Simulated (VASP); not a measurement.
# BaZrO3 in VASP: notebook

BaZrO3 is run at these levels: PBE, PBE+D3(BJ); tasks: single point.

All numbers are computed with VASP 6.6.1; they aren't measurements. Logs are shortened: lines on timing, memory, paths and dates and some standing lists are left out, and cuts for length are marked.

**1. The cell of the first run**

The structure is cubic, space group Pm-3m (No. 221). Conventional cell: a = 4.227 Å, b = 4.227 Å, c = 4.227 Å, α = 90.00°, β = 90.00°, γ = 90.00°. Within 3.9 Å of Ba (site symmetry m-3m) lie 12 O at 2.99 Å and 8 Zr at 3.66 Å. Zr (site symmetry m-3m) has 6 O at 2.11 Å within 2.8 Å. Within 2.8 Å of O (site symmetry 4/mmm) lie 2 Zr at 2.11 Å.

**2. Single point, PBE**

INCAR reads:

```
SYSTEM = BaZrO3
PREC = Accurate
ENCUT = 910
EDIFF = 1E-6
ISMEAR = 0
SIGMA = 0.01
LREAL = Auto
LASPH = .True.
NELM = 120
ALGO = Normal
ISIF = 2
LWAVE = .False.
LCHARG = .True.
GGA = PE
LELF = .True.
LVHAR = .True.
NBANDS = 186
GGA_COMPAT = .False.
```

KPOINTS reads:

```
Automatic mesh
0
Gamma
  2 2 2
  0.5 0.5 0.5
```

POSCAR reads:

```
BaZrO3
1.0
    8.4536236453      0.0000000000      0.0000000000
    0.0000000000     -8.4536236453      0.0000000000
    0.0000000000      0.0000000000     -8.4536236453
Ba Zr O
8 8 24
Direct
    0.0000000000      0.0000000000      0.0000000000
    0.0000000000      0.0000000000      0.5000000000
    0.0000000000      0.5000000000      0.0000000000
    0.0000000000      0.5000000000      0.5000000000
    0.5000000000      0.0000000000      0.0000000000
    0.5000000000      0.0000000000      0.5000000000
    0.5000000000      0.5000000000      0.0000000000
    0.5000000000      0.5000000000      0.5000000000
    0.2500000000      0.2500000000      0.2500000000
    0.2500000000      0.2500000000      0.7500000000
    0.2500000000      0.7500000000      0.2500000000
    0.2500000000      0.7500000000      0.7500000000
    0.7500000000      0.2500000000      0.2500000000
    0.7500000000      0.2500000000      0.7500000000
    0.7500000000      0.7500000000      0.2500000000
    0.7500000000      0.7500000000      0.7500000000
    0.2500000000      0.5000000000      0.2500000000
    0.2500000000      0.5000000000      0.7500000000
    0.2500000000      1.0000000000      0.2500000000
    0.2500000000      1.0000000000      0.7500000000
    0.7500000000      0.5000000000      0.2500000000
    0.7500000000      0.5000000000      0.7500000000
    0.7500000000      1.0000000000      0.2500000000
    0.7500000000      1.0000000000      0.7500000000
    0.2500000000      0.2500000000      0.5000000000
    0.2500000000      0.2500000000      1.0000000000
    0.2500000000      0.7500000000      0.5000000000
    0.2500000000      0.7500000000      1.0000000000
    0.7500000000      0.2500000000      0.5000000000
    0.7500000000      0.2500000000      1.0000000000
    0.7500000000      0.7500000000      0.5000000000
    0.7500000000      0.7500000000      1.0000000000
    0.5000000000      0.2500000000      0.2500000000
    0.5000000000      0.2500000000      0.7500000000
    0.5000000000      0.7500000000      0.2500000000
    0.5000000000      0.7500000000      0.7500000000
    0.0000000000      0.2500000000      0.2500000000
    0.0000000000      0.2500000000      0.7500000000
    0.0000000000      0.7500000000      0.2500000000
    0.0000000000      0.7500000000      0.7500000000
```

Potentials or basis: VASP PAW PBE potentials, release 64 (Ba_sv, Zr_sv, O_h).

Launch:

```
$ cat potpaw_PBE.64/Ba_sv/POTCAR potpaw_PBE.64/Zr_sv/POTCAR potpaw_PBE.64/O_h/POTCAR > POTCAR
$ mpirun -np 1 vasp_std > vasp.out
```

OUTCAR:

```text
SYSTEM = BaZrO3
   PREC = Accurate
   ENCUT = 910
   EDIFF = 1E-6
   ISMEAR = 0
   LREAL = Auto
   LASPH = .True.
   NELM = 120
   ISIF = 2
   GGA = PE

 ion  position               nearest neighbor table
   1  0.000  0.000  0.000-  19 2.99  20 2.99  23 2.99  24 2.99  26 2.99  28 2.99  30 2.99  32 2.99
                            37 2.99  38 2.99  39 2.99  40 2.99  13 3.66  14 3.66  15 3.66  16 3.66
   2  0.000  0.000  0.500-  19 2.99  20 2.99  23 2.99  24 2.99  25 2.99  27 2.99  29 2.99  31 2.99
                            37 2.99  38 2.99  39 2.99  40 2.99  13 3.66  14 3.66  15 3.66  16 3.66
   3  0.000  0.500  0.000-  17 2.99  18 2.99  21 2.99  22 2.99  26 2.99  28 2.99  30 2.99  32 2.99
                            37 2.99  38 2.99  39 2.99  40 2.99  13 3.66  14 3.66  15 3.66  16 3.66
   4  0.000  0.500  0.500-  17 2.99  18 2.99  21 2.99  22 2.99  25 2.99  27 2.99  29 2.99  31 2.99
                            37 2.99  38 2.99  39 2.99  40 2.99  13 3.66  14 3.66  15 3.66  16 3.66
   5  0.500  0.000  0.000-  19 2.99  20 2.99  23 2.99  24 2.99  26 2.99  28 2.99  30 2.99  32 2.99
                            33 2.99  34 2.99  35 2.99  36 2.99  13 3.66  14 3.66  15 3.66  16 3.66
   6  0.500  0.000  0.500-  19 2.99  20 2.99  23 2.99  24 2.99  25 2.99  27 2.99  29 2.99  31 2.99
                            33 2.99  34 2.99  35 2.99  36 2.99  13 3.66  14 3.66  15 3.66  16 3.66
   7  0.500  0.500  0.000-  17 2.99  18 2.99  21 2.99  22 2.99  26 2.99  28 2.99  30 2.99  32 2.99
                            33 2.99  34 2.99  35 2.99  36 2.99  13 3.66  14 3.66  15 3.66  16 3.66
   8  0.500  0.500  0.500-  17 2.99  18 2.99  21 2.99  22 2.99  25 2.99  27 2.99  29 2.99  31 2.99
                            33 2.99  34 2.99  35 2.99  36 2.99  13 3.66  14 3.66  15 3.66  16 3.66
   9  0.250  0.250  0.250-  17 2.11  19 2.11  25 2.11  26 2.11  33 2.11  37 2.11   7 3.66   8 3.66
                             1 3.66   2 3.66   3 3.66   4 3.66   5 3.66   6 3.66
  10  0.250  0.250  0.750-  18 2.11  20 2.11  25 2.11  26 2.11  34 2.11  38 2.11   7 3.66   8 3.66
                             1 3.66   2 3.66   3 3.66   4 3.66   5 3.66   6 3.66
  11  0.250  0.750  0.250-  17 2.11  19 2.11  27 2.11  28 2.11  35 2.11  39 2.11   7 3.66   8 3.66
                             1 3.66   2 3.66   3 3.66   4 3.66   5 3.66   6 3.66
[... 32 lines left out ...]
  39  0.000  0.750  0.250-  11 2.11  15 2.11   3 2.99   4 2.99   1 2.99   2 2.99
  40  0.000  0.750  0.750-  12 2.11  16 2.11   3 2.99   4 2.99   1 2.99   2 2.99

  LATTYP: Found a simple cubic cell.
 ALAT       =     8.4536236453

  Lattice vectors:

 A1 = (   8.4536236453,   0.0000000000,   0.0000000000)
 A2 = (   0.0000000000,  -8.4536236453,   0.0000000000)
 A3 = (   0.0000000000,   0.0000000000,  -8.4536236453)

Analysis of symmetry for initial positions (statically):
=====================================================================
 Subroutine PRICEL returns following result:

  LATTYP: Found a simple cubic cell.
 ALAT       =     4.2268118227

  Lattice vectors:

 A1 = (   4.2268118227,   0.0000000000,   0.0000000000)
 A2 = (   0.0000000000,  -4.2268118227,   0.0000000000)
 A3 = (   0.0000000000,   0.0000000000,  -4.2268118227)

   8 primitive cells build up your supercell.

 Routine SETGRP: Setting up the symmetry group for a
 simple cubic supercell.

 Subroutine GETGRP returns: Found 48 space group operations
 (whereof 48 operations were pure point group operations)
 out of a pool of 48 trial point group operations.

The static configuration has the point symmetry O_h .

Analysis of symmetry for dynamics (positions and initial velocities):
=====================================================================
 Subroutine PRICEL returns following result:

  LATTYP: Found a simple cubic cell.
 ALAT       =     4.2268118227

  Lattice vectors:

 A1 = (   4.2268118227,   0.0000000000,   0.0000000000)
 A2 = (   0.0000000000,  -4.2268118227,   0.0000000000)
 A3 = (   0.0000000000,   0.0000000000,  -4.2268118227)

   8 primitive cells build up your supercell.

 Routine SETGRP: Setting up the symmetry group for a
 simple cubic supercell.

 Subroutine GETGRP returns: Found 48 space group operations
 (whereof 48 operations were pure point group operations)
 out of a pool of 48 trial point group operations.

The dynamic configuration has the point symmetry O_h .

 Subroutine INISYM returns: Found 48 space group operations
 (whereof 48 operations are pure point group operations),
 and found     8 'primitive' translations

----------------------------------------------------------------------------------------

                                     Primitive cell

  volume of cell :      75.5160

  direct lattice vectors                    reciprocal lattice vectors
     4.226811823  0.000000000  0.000000000     0.236584935  0.000000000  0.000000000
     0.000000000 -4.226811823  0.000000000     0.000000000 -0.236584935  0.000000000
     0.000000000  0.000000000 -4.226811823     0.000000000  0.000000000 -0.236584935

  length of vectors
     4.226811823  4.226811823  4.226811823     0.236584935  0.236584935  0.236584935

  position of ions in fractional coordinates (direct lattice)
     0.000000000  0.000000000  0.000000000
     0.500000000  0.500000000  0.500000000
     0.500000000  0.000000000  0.500000000
     0.500000000  0.500000000  0.000000000
     0.000000000  0.500000000  0.500000000

  ion indices of the primitive-cell ions
   primitive index   ion index
                 1           1
                 2           9
                 3          19
                 4          26
                 5          37

----------------------------------------------------------------------------------------

 KPOINTS: Automatic mesh

Automatic generation of k-mesh.
 Grid dimensions read from file:
 generate k-points for:    2    2    2

 Generating k-lattice:

  Cartesian coordinates                     Fractional coordinates (reciprocal lattice)
     0.059146234  0.000000000  0.000000000     0.500000000  0.000000000  0.000000000
     0.000000000 -0.059146234  0.000000000     0.000000000  0.500000000  0.000000000
     0.000000000  0.000000000 -0.059146234     0.000000000  0.000000000  0.500000000

  Length of vectors
     0.059146234  0.059146234  0.059146234

  Shift w.r.t. Gamma in fractional coordinates (k-lattice)
     0.500000000  0.500000000  0.500000000

 Subroutine IBZKPT returns following result:
 ===========================================

 Found      1 irreducible k-points:

 Following reciprocal coordinates:
            Coordinates               Weight
  0.250000  0.250000  0.250000      8.000000
   k-points           NKPTS =      1   k-points in BZ     NKDIM =      1   number of bands    NBANDS=    186
   number of dos      NEDOS =    301   number of ions     NIONS =     40
   total plane-waves  NPLWV = 592704
   dimension x,y,z NGX =    84 NGY =   84 NGZ =   84
   dimension x,y,z NGXF=   168 NGYF=  168 NGZF=  168
   ions per type =               8   8  24
   NGX,Y,Z   is equivalent  to a cutoff of  16.52, 16.52, 16.52 a.u.
   NGXF,Y,Z  is equivalent  to a cutoff of  33.04, 33.04, 33.04 a.u.
 SYSTEM =  BaZrO3
   PREC   = accura    normal or accurate (medium, high low for compatibility)
   ISTART =      0    job   : 0-new  1-cont  2-samecut
   ICHARG =      2    charge: 1-file 2-atom 10-const
   ISPIN  =      1    spin polarized calculation?
   LNONCOLLINEAR =      F non collinear calculations
   LSORBIT =      F    spin-orbit coupling
   LASPH  =      T    aspherical Exc in radial PAW
   ENCUT  =  910.0 eV  66.88 Ry    8.18 a.u.  20.79 20.79 20.79*2*pi/ulx,y,z
   NELM   =    120;   NELMIN=  2; NELMDL= -5     # of ELM steps
   EDIFF  = 0.1E-05   stopping-criterion for ELM
   LREAL  =      T    real-space projection
   EDIFFG = 0.1E-04   stopping-criterion for IOM
   NSW    =      0    number of steps for IOM
   IBRION =     -1    ionic relax: 0-MD 1-quasi-New 2-CG
   NFREE  =      0    steps in history (QN), initial steepest desc. (CG)
   ISIF   =      2    stress and relaxation
   ISYM   =      2    0-nonsym 1-usesym 2-fastsym
   POTIM  = 0.5000    time-step for ionic-motion
   TEBEG  =    0.0;   TEEND  =   0.0 temperature during run
   PSTRESS=    0.0 pullay stress
   NELECT =     320.0000    total number of electrons
   NUPDOWN=      -1.0000    fix difference up-down
   EMIN   =  10.00;   EMAX   =-10.00  energy-range for DOS
   EFERMI =   0.00;   METHOD = LEGACY
   ISMEAR =     0;   SIGMA  =   0.01  broadening in eV -4-tet -1-fermi 0-gaus
   EFERMI_NEDOS =   21; number of points for ismear=-14 and -15
   IALGO  =     38    algorithm
   IMIX   =      4    mixing-type and parameters
     AMIX     =   0.40;   BMIX     =  1.00
     AMIX_MAG =   1.60;   BMIX_MAG =  1.00
  volume/ion in A,a.u.               =      15.10       101.92
  Fermi-wavevector in a.u.,A,eV,Ry     =   1.324591  2.503115 23.871996  1.754542
  Thomas-Fermi vector in A             =   2.454115
   LORBIT       =      0    0 simple, 1 ext, 2 COOP (PROOUT), +10 PAW based schemes
   GGA     = PE    functional components
   LHFCALC =     F    Hartree Fock is set to
   AEXX    =    0.0000 exact exchange contribution
   IVDW    =     0    specifies the selected vdW correction
   LEPSILON=     F    determine dielectric tensor
   LRPA    =     F    only Hartree local field effects (RPA)
 non-spin polarized calculation
 Gauss-broadening in eV      SIGMA  =   0.01
  energy-cutoff  :      910.00
  volume of cell :      604.13
 maximum number of plane-waves:     37692
 NGX is ok and might be reduce to    84
   NGX = 41   NGY = 41   NGZ = 41

 number of electron     320.0000062 magnetization

 Free energy of the ion-electron system (eV)
  ---------------------------------------------------
  ext. energy  EPLUGINS =         0.00000000
  ---------------------------------------------------
  free energy    TOTEN  =      -334.06284011 eV

  energy without entropy =     -334.06284011  energy(sigma->0) =     -334.06284011

 E-fermi :   3.8235     XC(G=0): -10.6469

 val. band max:        3.7576135070   @ k =   0.2500   0.2500   0.2500
 cond. band min:       7.6821723337   @ k =   0.2500   0.2500   0.2500
 fundamental gap:      3.9245588267
 Fermi energy:         3.8235263406

 k-point     1 :       0.2500    0.2500    0.2500
  band No.  band energies     occupation
      1     -43.2521      2.00000
      2     -43.2501      2.00000
      3     -43.2501      2.00000
      4     -43.2501      2.00000
      5     -43.2481      2.00000
      6     -43.2481      2.00000
[... 164 lines left out ...]
    171       9.1514      0.00000
    172       9.1514      0.00000
 [bands above 172 left out]

------------------------ aborting loop because EDIFF is reached ----------------------------------------

  FORCE on cell =-STRESS in cart. coord.  units (eV):
  Direction    XX          YY          ZZ          XY          YZ          ZX
  --------------------------------------------------------------------------------------
  -------------------------------------------------------------------------------------
  Total        2.6965678      2.6965678      2.6965678     -0.0000000     -0.0000000     -0.0000000
  in kB        7.1514350      7.1514350      7.1514350     -0.0000000     -0.0000000     -0.0000000
  external PRESSURE =       7.1514350 kB  Pullay stress =       0.0000000 kB

 VOLUME and BASIS-vectors are now :
 -----------------------------------------------------------------------------
  energy-cutoff  :      910.00
  volume of cell :      604.13
      direct lattice vectors                 reciprocal lattice vectors
     8.453623645  0.000000000  0.000000000     0.118292467  0.000000000  0.000000000
     0.000000000 -8.453623645  0.000000000     0.000000000 -0.118292467  0.000000000
     0.000000000  0.000000000 -8.453623645     0.000000000  0.000000000 -0.118292467

 POSITION                                       TOTAL-FORCE (eV/Angst)
 -----------------------------------------------------------------------------------
      0.00000      0.00000      0.00000         0.000000     -0.000000     -0.000000
      0.00000      0.00000     -4.22681         0.000000     -0.000000     -0.000000
      0.00000     -4.22681      0.00000        -0.000000     -0.000000     -0.000000
      0.00000     -4.22681     -4.22681         0.000000      0.000000      0.000000
      4.22681      0.00000      0.00000         0.000000     -0.000000     -0.000000
      4.22681      0.00000     -4.22681         0.000000     -0.000000      0.000000
[... 32 lines left out ...]
      0.00000     -6.34022     -2.11341        -0.000000     -0.000000      0.000000
      0.00000     -6.34022     -6.34022        -0.000000     -0.000000     -0.000000
 -----------------------------------------------------------------------------------
    total drift:                                0.000000      0.000000     -0.000000

  FREE ENERGIE OF THE ION-ELECTRON SYSTEM (eV)
  ---------------------------------------------------
  free  energy   TOTEN  =      -334.0628401108 eV

  energy  without entropy=     -334.0628401108  energy(sigma->0) =     -334.06284011
```

Wall time 14 min (1 thread of AMD EPYC 7R13 (Zen 3), shared host); peak memory 1.1 GiB.

What came out:

| Item | Value |
| --- | --- |
| Free energy | -334.0628 eV |
| Pressure | 0.7 GPa |
| Band gap on the k mesh | 3.92 eV |

Caveat: spin-orbit coupling is left out, which moves the levels of the heavy elements; a shifted mesh leaves out Γ, where band edges can lie.

(Continued in part 2 of 3.)
